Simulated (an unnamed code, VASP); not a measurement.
# One calculation of NaF, two programs

```
CELL_PARAMETERS angstrom
3.92609 0.00000 0.00000
-1.96304 3.40009 0.00000
0.00000 0.00000 4.52965
ATOMIC_POSITIONS crystal
Na 0.33333 0.66667 0.93750
Na 0.66667 0.33333 0.43750
F 0.33333 0.66667 0.43750
F 0.66667 0.33333 0.93750
```

Change from the starting cell: epitaxial_xy strain +1.5%.

Alike in both runs: task single point; functional r2SCAN; k mesh 12 × 12 × 6; no spin polarisation.

|  | VASP | unnamed code |
| --- | --- | --- |
| version | VASP 6.6.1 | unnamed code |
| potentials or method | VASP PAW PBE potentials, release 64 (Na_pv, F) | plane waves, PAW |
| plane-wave cutoff (eV) | 520 | 500 |
| occupations | gaussian, width 0.01 eV | fixed |
| valence electrons in the cell | 28 | 32 |

VASP gave:

```
gap on the k mesh at the Fermi level (eV)                     : 6.27
pressure (GPa)                                                : -1.4
traceless stress, the component that is largest in VASP (GPa) : 0.77
```

Problem. Which values does the unnamed code return?

Solution. gap on the k mesh at the Fermi level (eV): 6.26; pressure (GPa): -0.9; traceless stress, the component that is largest in VASP (GPa): 0.86.

VASP's potentials were made for PBE, not for r2SCAN. VASP's potentials hold 28 valence electrons a cell and the unnamed code's 32, so a difference there can come from the potentials and not from the codes.

Time and hardware:

|  | VASP | unnamed code |
| --- | --- | --- |
| wall time | not given | 13 s |
| run on | 1 core | 2 threads |
| processor | Intel Xeon 6975P-C (Granite Rapids) | Arm Neoverse N1 |
| launch command | `mpirun -np 1 vasp_std > vasp.out` | `dft run input.yaml --threads 2 --pin off --max-ram 2211MiB --backend cpu --events-out ev --progress --plain --runs-dir out` |

Each run was timed once on a host shared with other jobs, which can slow it. A time includes anything else that the run computed. The unnamed code was a development build. These times show the scale of the cost.
